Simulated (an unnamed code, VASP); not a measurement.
One calculation of NaCl, two programs

```
CELL_PARAMETERS angstrom
0.00000 2.73220 2.73220
2.73220 0.00000 2.73220
2.73220 2.73220 0.00000
ATOMIC_POSITIONS crystal
Na 0.00000 0.00000 0.00000
Cl 0.50000 0.50000 0.50000
```

Alike in both runs: task relaxation of cell and atoms; functional LDA; k mesh 8 × 8 × 8; occupations gaussian, width 0.02 eV; no spin polarisation.

|  | VASP | unnamed code |
| --- | --- | --- |
| version | VASP 6.6.1 | unnamed code |
| potentials or method | VASP PAW LDA potentials, release 64 (Na_pv, Cl) | scalar-relativistic, plane waves, PAW |
| plane-wave cutoff (eV) | 600 | 420 |
| valence electrons in the cell | 14 | 16 |

|  | VASP | unnamed code | unnamed code less VASP |
| --- | --- | --- | --- |
| gap on the k mesh at the Fermi level, each at its own relaxed structure (eV) | 5.08 | 5.07 | -0.003 |
| relaxed volume (Å³/atom) | 20.42 | 20.40 | -0.021 |
| relaxed length of the cell vector where the two differ most in proportion (Å) | 3.865 | 3.864 | -0.0013 |

LDA's correlation is that of Perdew and Zunger in VASP and of Perdew and Wang (1992) in the unnamed code. VASP's potentials hold 14 valence electrons a cell and the unnamed code's 16, so a difference there can come from the potentials and not from the codes.

Cost of the runs:

|  | VASP | unnamed code |
| --- | --- | --- |
| wall time | not given | 2.4 s |
| run on | 1 core | 1 thread |
| processor | Intel Xeon Platinum 8488C (Sapphire Rapids) | Arm Neoverse V1 |
| launch command | `mpirun -np 1 vasp_std > vasp.out` | `dft run input.yaml --threads 1 --pin off --max-ram 2560MiB --backend cpu --events-out ev --progress --plain --runs-dir out` |

Each run was timed once on a host shared with other jobs, which can slow it. The unnamed code's time covers its whole relaxation, of 2 steps. The unnamed code was a development build. These times show the scale of the cost.
